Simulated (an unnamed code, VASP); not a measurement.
## One calculation of Si4Se3, two programs

```
Si Se
1.0
     4.72283    0.00000    0.00000
     0.00000    4.72283    0.00000
     0.00000    0.00000    7.55486
Si Se
4 3
Direct
  0.25648 0.25648 0.24168
  0.74352 0.74352 0.24168
  0.74352 0.25648 0.75832
  0.25648 0.74352 0.75832
  0.00000 0.00000 0.00000
  0.00000 0.00000 0.50000
  0.50000 0.50000 0.00000
```

Change from the starting cell: species swapped into the Ti4H3 type (P-42m, No. 111).

Alike in both runs: functional PBE; k mesh 3 × 3 × 3; occupations gaussian, width 0.2 eV; no spin polarisation.

The unnamed code relaxed the structure, and its values are those at the end. VASP's run is a single point on that final structure, the one shown.

```csv
,VASP,unnamed code
version,VASP 6.6.1,unnamed code
potentials or method,"VASP PAW PBE potentials, release 64 (Si, Se)","scalar-relativistic, plane waves, PAW"
plane-wave cutoff (eV),500,420
valence electrons in the cell,34,64
```

|  | VASP | unnamed code | unnamed code less VASP |
| --- | --- | --- | --- |
| gap on the k mesh at the Fermi level (eV) | none | none | - |
| pressure (GPa) | 0.1 | 0.0 | -0.05 |
| rms of the force components (eV/Å) | 0.004 | 0.003 | -0.0012 |

A gap of «none» marks a metal or a gap that the smearing closes. VASP's potentials hold 34 valence electrons a cell and the unnamed code's 64, so a difference there can come from the potentials and not from the codes.

The k mesh is coarse, so the values compare programs but aren't converged.

Time and hardware:

- unnamed code: 99 s of wall time on 1 thread of an Intel Xeon at 2.5 GHz (Skylake/Cascade Lake), started by `dft run input.yaml --threads 1 --pin off --max-ram 2560MiB --backend cpu --events-out ev --progress --plain --runs-dir out`.

Each run was timed once on a host shared with other jobs, which can slow it. The unnamed code's time covers its whole relaxation, of 14 steps. The unnamed code was a development build.
